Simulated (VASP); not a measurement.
The system is HfB5.

```
CELL_PARAMETERS angstrom
0.00000 3.00460 3.00460
3.00460 0.00000 3.00460
3.00460 3.00460 0.00000
ATOMIC_POSITIONS crystal
Hf 0.00000 0.00000 0.00000
B 0.75000 0.75000 0.75000
B 0.37500 0.37500 0.87500
B 0.37500 0.87500 0.37500
B 0.87500 0.37500 0.37500
B 0.37500 0.37500 0.37500
```

The cell was generated, and may not be a known phase.

| Property | Result |
| --- | --- |
| Program | VASP 6.6.1 |
| Task | relaxation of cell and atoms |
| Functional | PBE |
| Potentials or basis | VASP PAW PBE potentials, release 64 (Hf_pv, B) |
| Cutoff | 500 eV |
| k mesh | 6 × 6 × 6 |
| Occupations | gaussian, width 0.1 eV |
| Spin | no spin polarisation |

At the start: pressure -10.1 GPa; volume 9.04 Å³/atom.

Task: Where does the relaxation end?

Result: Over 8 steps the energy falls by 77.9 meV/atom and the volume is 8.73 Å³/atom (-3.4 %); space group F-43m (No. 216, to 0.1 Å) before and after.

The path:
| step | energy change (eV) | largest force (eV/Å) | pressure (GPa) | volume (Å³) |
| --- | --- | --- | --- | --- |
| 1 | 0.0000 | 0.6991 | -10.13 | 54.25 |
| 2 | -0.1697 | 0.7830 | 6.31 | 49.88 |
| 3 | -0.1733 | 0.7875 | 4.03 | 50.39 |
| 4 | -0.3155 | 0.6345 | 5.59 | 50.20 |
| 5 | -0.3951 | 0.1261 | 10.30 | 49.92 |
| 6 | -0.4413 | 0.5177 | 1.89 | 52.36 |
| 7 | -0.4461 | 0.4270 | 3.66 | 51.77 |
| 8 | -0.4676 | 0.0304 | -0.06 | 52.38 |

Final structure:
```
Hf B
1.0
     0.00000    2.96970    2.96970
     2.96970    0.00000    2.96970
     2.96970    2.96970    0.00000
Hf B
1 5
Cartesian
  0.0000 0.0000 0.0000
  4.4545 4.4545 4.4545
  3.6167 3.6167 2.3227
  3.6167 2.3227 3.6167
  2.3227 3.6167 3.6167
  2.3227 2.3227 2.3227
```

Caveat: an odd number of electrons without spin polarisation forces a metal; a magnetic or distorted state may lie lower.

The PBE cell relaxation behind this (6 atoms in its input) took 2.2 min (wall time) on one MPI rank of Intel Xeon 8481C. Command: `mpirun -np 1 vasp_std > vasp.out`. The host was shared, so the time is rough.
